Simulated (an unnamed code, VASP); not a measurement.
## One calculation of TiSi2, two programs

```xyz
6
Lattice="1.7585 -6.6738 0.0000 1.7585 6.6738 0.0000 0.0000 0.0000 3.5555" Properties=species:S:1:pos:R:3 pbc="T T T"
Ti    1.7585   -5.3059    2.6666
Ti    1.7585    5.3059    0.8889
Si    1.7585   -0.8008    2.6666
Si    1.7585    0.8008    0.8889
Si    1.7585    3.3406    2.6666
Si    1.7585   -3.3406    0.8889
```

Alike in both runs: functional PBEsol; k mesh 10 × 10 × 10; occupations gaussian, width 0.1 eV; no spin polarisation.

The unnamed code relaxed the structure, and its values are those at the end. VASP's run is a single point on that final structure, the one shown.

|  | VASP | unnamed code |
| --- | --- | --- |
| version | VASP 6.6.1 | unnamed code |
| potentials or method | VASP PAW PBE potentials, release 64 (Ti_sv, Si) | scalar-relativistic, plane waves, PAW |
| plane-wave cutoff (eV) | 520 | 420 |
| valence electrons in the cell | 40 | 40 |

VASP gave:

```
gap on the k mesh at the Fermi level (eV) : none
pressure (GPa)                            : 0.1
```

Question: Estimate the unnamed code's values.

Answer: gap on the k mesh at the Fermi level (eV): none; pressure (GPa): 0.0.

VASP's potentials were made for PBE, not for PBEsol, and the unnamed code warns of the same on its side. A gap of «none» marks a metal or a gap that the smearing closes.

Cost of the runs:

|  | unnamed code | VASP |
| --- | --- | --- |
| wall time | 39 s | not given |
| run on | 4 threads | 1 core |
| processor | AMD EPYC 7R43 (Zen 3) | Intel Xeon Platinum 8559C (Emerald Rapids) |
| launch command | `dft run input.yaml --threads 4 --pin off --max-ram 10240MiB --backend cpu --events-out ev --progress --plain --runs-dir out` | `mpirun -np 1 vasp_std > vasp.out` |

Each time is that of a single run on a host shared with other jobs, which can slow it. The unnamed code's time covers its whole relaxation, of 7 steps. The unnamed code was a development build.
